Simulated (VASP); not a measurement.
Set up this calculation in VASP 6.6.1, as the native input.

```
Task                   : single point
Functional             : PBE
Potentials or basis    : VASP PAW PBE potentials, release 64 (Ta_sv_GW, N)
Cutoff                 : 700 eV
k mesh                 : 12 × 12 × 12
Occupations            : gaussian, width 0.1 eV
Spin                   : no spin polarisation
Dipole correction      : no
Further INCAR settings : ALGO = Normal; EDIFF = 1e-06; NBANDS = 36
```

The structure of TaN lies in POSCAR:

```
TaN
1.0
    5.0662272069      0.0000000000      0.0000000000
   -2.5331136035      4.3874814625      0.0000000000
    0.0000000000      0.0000000000      2.8836031589
Ta N
3 3
Direct
    0.0000000000      0.0000000000      0.0000000000
    0.3333333333      0.6666666667      0.5000000000
    0.6666666667      0.3333333333      0.5000000000
    0.5000000000      0.0000000000      0.0000000000
    0.5000000000      0.5000000000      0.0000000000
    0.0000000000      0.5000000000      0.0000000000
```

These files were run (other wordings do the same):

INCAR

```
SYSTEM = TaN
PREC = Accurate ; ENCUT = 700
EDIFF = 1E-6 ; ISMEAR = 0
SIGMA = 0.1 ; LREAL = .FALSE.
LASPH = .TRUE. ; NELM = 120
ALGO = Normal ; ISIF = 2
LWAVE = .FALSE. ; LCHARG = .FALSE.
GGA = PE ; NBANDS = 36
GGA_COMPAT = .FALSE.
```

KPOINTS

```
regular mesh
0
G
  12 12 12
  0 0 0
```

Potentials or basis: VASP PAW PBE potentials, release 64 (Ta_sv_GW, N).

Run with:

```sh
$ cat potpaw_PBE.64/Ta_sv_GW/POTCAR potpaw_PBE.64/N/POTCAR > POTCAR
$ mpirun -np 1 vasp_std > vasp.out
```

Results of the run:

```json
{
  "Pressure": "30.3 GPa",
  "Band gap on the k mesh": "zero (bands 27 and 28 overlap by 2.34 eV)"
}
```

Caveat: the cell stands under pressure; spin-orbit coupling is left out, which moves the levels of the heavy elements.

Run time: 28 min on 1 thread of AMD EPYC 7R43 64-Core Processor (Zen 3), with other jobs on the host, peak memory 0.47 GiB.
